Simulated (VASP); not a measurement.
# TiAl (Pm-3m) in VASP: single point with PBEsol

Aim: the single point of TiAl with PBEsol.

Everything below comes from runs of VASP 6.6.1. Logs are shortened: lines on timing, memory, paths and dates and some standing lists are left out, and cuts for length are marked.

### Step 1. The cell of the first run

Symmetry: Pm-3m, No. 221, cubic system. Conventional cell: a = 3.018 Å, b = 3.018 Å, c = 3.018 Å, α = 90.00°, β = 90.00°, γ = 90.00°. Within 3.4 Å of Ti (site symmetry m-3m) lie 8 Al at 2.61 Å and 6 Ti at 3.02 Å. Al (site symmetry m-3m) has 8 Ti at 2.61 Å and 6 Al at 3.02 Å within 3.4 Å.

### Step 2. Single point, PBEsol

Input file INCAR:

```
ALGO = Normal
EDIFF = 1E-6
ENCUT = 500
GGA = PS
GGA_COMPAT = F
ISIF = 2
ISMEAR = -1
LASPH = T
LCHARG = F
LREAL = F
LWAVE = F
NBANDS = 14
NELM = 120
PREC = Accurate
SIGMA = 0.15
```

Input file KPOINTS:

```
k-points
0
Gamma
  10 10 10
```

Input file POSCAR:

```
TiAl
1.0
    3.0180000000      0.0000000000      0.0000000000
    0.0000000000      3.0180000000      0.0000000000
    0.0000000000      0.0000000000      3.0180000000
Ti Al
1 1
Direct
    0.5000000000      0.5000000000      0.5000000000
    0.0000000000      0.0000000000      0.0000000000
```

Potentials or basis: VASP PAW PBE potentials, release 64 (Ti_sv, Al).

The run is started by

```sh
cat potpaw_PBE.64/Ti_sv/POTCAR potpaw_PBE.64/Al/POTCAR > POTCAR
mpirun -np 1 vasp_std > vasp.out
```

OUTCAR:

```text
EDIFF = 1E-6
   ENCUT = 500
   GGA = PS
   ISIF = 2
   ISMEAR = -1
   LASPH = T
   LREAL = F
   NELM = 120
   PREC = Accurate

 ion  position               nearest neighbor table
   1  0.500  0.500  0.500-   2 2.61   2 2.61   2 2.61   2 2.61   2 2.61   2 2.61   2 2.61   2 2.61

   2  0.000  0.000  0.000-   1 2.61   1 2.61   1 2.61   1 2.61   1 2.61   1 2.61   1 2.61   1 2.61

  LATTYP: Found a simple cubic cell.
 ALAT       =     3.0180000000

  Lattice vectors:

 A1 = (   3.0180000000,   0.0000000000,   0.0000000000)
 A2 = (   0.0000000000,   3.0180000000,   0.0000000000)
 A3 = (   0.0000000000,   0.0000000000,   3.0180000000)

Analysis of symmetry for initial positions (statically):
=====================================================================
 Subroutine PRICEL returns:
 Original cell was already a primitive cell.

 Routine SETGRP: Setting up the symmetry group for a
 simple cubic supercell.

 Subroutine GETGRP returns: Found 48 space group operations
 (whereof 48 operations were pure point group operations)
 out of a pool of 48 trial point group operations.

The static configuration has the point symmetry O_h .

Analysis of symmetry for dynamics (positions and initial velocities):
=====================================================================
 Subroutine PRICEL returns:
 Original cell was already a primitive cell.

 Routine SETGRP: Setting up the symmetry group for a
 simple cubic supercell.

 Subroutine GETGRP returns: Found 48 space group operations
 (whereof 48 operations were pure point group operations)
 out of a pool of 48 trial point group operations.

The dynamic configuration has the point symmetry O_h .

 Subroutine INISYM returns: Found 48 space group operations
 (whereof 48 operations are pure point group operations),
 and found     1 'primitive' translations

----------------------------------------------------------------------------------------

                                     Primitive cell

  volume of cell :      27.4889

  direct lattice vectors                    reciprocal lattice vectors
     3.018000000  0.000000000  0.000000000     0.331345262  0.000000000  0.000000000
     0.000000000  3.018000000  0.000000000     0.000000000  0.331345262  0.000000000
[... 91 lines left out ...]
   ISIF   =      2    stress and relaxation
   ISYM   =      2    0-nonsym 1-usesym 2-fastsym
   POTIM  = 0.5000    time-step for ionic-motion
   TEBEG  =    0.0;   TEEND  =   0.0 temperature during run
   PSTRESS=    0.0 pullay stress
   NELECT =      15.0000    total number of electrons
   NUPDOWN=      -1.0000    fix difference up-down
   EMIN   =  10.00;   EMAX   =-10.00  energy-range for DOS
   EFERMI =   0.00;   METHOD = LEGACY
   ISMEAR =    -1;   SIGMA  =   0.15  broadening in eV -4-tet -1-fermi 0-gaus
   EFERMI_NEDOS =   21; number of points for ismear=-14 and -15
   IALGO  =     38    algorithm
   IMIX   =      4    mixing-type and parameters
     AMIX     =   0.40;   BMIX     =  1.00
     AMIX_MAG =   1.60;   BMIX_MAG =  1.00
  volume/ion in A,a.u.               =      13.74        92.75
  Fermi-wavevector in a.u.,A,eV,Ry     =   1.337784  2.528045 24.349887  1.789666
  Thomas-Fermi vector in A             =   2.466306
   LORBIT       =      0    0 simple, 1 ext, 2 COOP (PROOUT), +10 PAW based schemes
   GGA     = PS    functional components
   LHFCALC =     F    Hartree Fock is set to
   AEXX    =    0.0000 exact exchange contribution
   IVDW    =     0    specifies the selected vdW correction
   LEPSILON=     F    determine dielectric tensor
   LRPA    =     F    only Hartree local field effects (RPA)
 non-spin polarized calculation
  energy-cutoff  :      500.00
  volume of cell :       27.49
 maximum number of plane-waves:       739
 NGX is ok and might be reduce to    24

 number of electron      14.9999999 magnetization

 Free energy of the ion-electron system (eV)
  ---------------------------------------------------
  ext. energy  EPLUGINS =         0.00000000
  ---------------------------------------------------
  free energy    TOTEN  =       -12.80956760 eV

  energy without entropy =      -12.67419520  energy(sigma->0) =      -12.74188140

 E-fermi :  10.4063     XC(G=0): -11.8849

 val. band max:       10.3986175047   @ k =   0.4000   0.2000   0.2000
 cond. band min:      10.4457330142   @ k =   0.3000   0.3000   0.1000
 fundamental gap:      0.0471155095
 Fermi energy:        10.4062977237

 k-point     1 :       0.0000    0.0000    0.0000
  band No.  band energies     occupation
      1     -45.9107      2.00000
      2     -22.1946      2.00000
      3     -22.1946      2.00000
      4     -22.1946      2.00000
      5       0.4787      2.00000
      6       8.5752      1.99999
      7       8.5752      1.99999
      8      12.5915      0.00000
      9      12.5915      0.00000
     10      12.5915      0.00000
     11      15.6719      0.00000
     12      15.6719      0.00000
     13      15.6719      0.00000
     14      20.2091      0.00000
[... 377 lines left out ...]
      1     -45.8849      2.00000
      2     -22.3900      2.00000
      3     -22.2039      2.00000
      4     -22.2009      2.00000
      5       2.3604      2.00000
      6       7.4663      2.00000
      7       9.1838      1.99942
      8      10.8268      0.11428
      9      10.9740      0.04443
     10      12.2874      0.00001
     11      14.1245      0.00000
     12      17.2469      0.00000
     13      17.6362      0.00000
     14      19.8059      0.00000

 [... further k-points ...]

------------------------ aborting loop because EDIFF is reached ----------------------------------------

  FORCE on cell =-STRESS in cart. coord.  units (eV):
  Direction    XX          YY          ZZ          XY          YZ          ZX
  --------------------------------------------------------------------------------------
  -------------------------------------------------------------------------------------
  Total        3.6244877      3.6244877      3.6244877     -0.0000000     -0.0000000      0.0000000
  in kB      211.2513574    211.2513574    211.2513574     -0.0000000     -0.0000000      0.0000000
  external PRESSURE =     211.2513574 kB  Pullay stress =       0.0000000 kB

 VOLUME and BASIS-vectors are now :
 -----------------------------------------------------------------------------
  energy-cutoff  :      500.00
  volume of cell :       27.49
      direct lattice vectors                 reciprocal lattice vectors
     3.018000000  0.000000000  0.000000000     0.331345262  0.000000000  0.000000000
     0.000000000  3.018000000  0.000000000     0.000000000  0.331345262  0.000000000
     0.000000000  0.000000000  3.018000000     0.000000000  0.000000000  0.331345262

 POSITION                                       TOTAL-FORCE (eV/Angst)
 -----------------------------------------------------------------------------------
      1.50900      1.50900      1.50900         0.000000      0.000000      0.000000
      0.00000      0.00000      0.00000         0.000000      0.000000      0.000000
 -----------------------------------------------------------------------------------
    total drift:                                0.000000     -0.000000     -0.000000

  FREE ENERGIE OF THE ION-ELECTRON SYSTEM (eV)
  ---------------------------------------------------
  free  energy   TOTEN  =       -12.8095675987 eV

  energy  without entropy=      -12.6741952042  energy(sigma->0) =      -12.74188140
```

Run time: 17 s. Hardware: 1 thread of Intel Xeon (Emerald Rapids), shared host; peak memory 0.15 GiB.

What came out:

```
Free energy            : -12.8096 eV
Pressure               : 21.1 GPa
Band gap on the k mesh : zero (an odd number of electrons rules out a gap without spin polarisation)
```

Levels at points of the mesh, in eV from the Fermi level:
```tsv
k point	band 3	band 4	band 5	band 6	band 7	band 8	band 9	band 10	band 11	band 12
(0.00, 0.00, 0.00)	-32.60	-32.60	-9.93	-1.83	-1.83	2.19	2.19	2.19	5.27	5.27
(0.50, 0.00, 0.00)	-32.57	-32.57	-6.16	-5.62	-0.72	0.19	0.19	2.45	3.75	6.69
(0.50, 0.50, 0.00)	-32.86	-32.55	-5.45	-2.06	-2.06	-1.67	0.79	0.79	3.40	5.79
(0.50, 0.50, 0.50)	-32.82	-32.82	-3.59	-3.59	-3.59	1.65	3.43	3.43	3.43	3.49
```

Caveat: the cell stands under pressure; the PAW data sets were made with another functional, which shifts forces and pressure a little.

The gap in the log of VASP goes by the Fermi energy; the results here count the filled bands.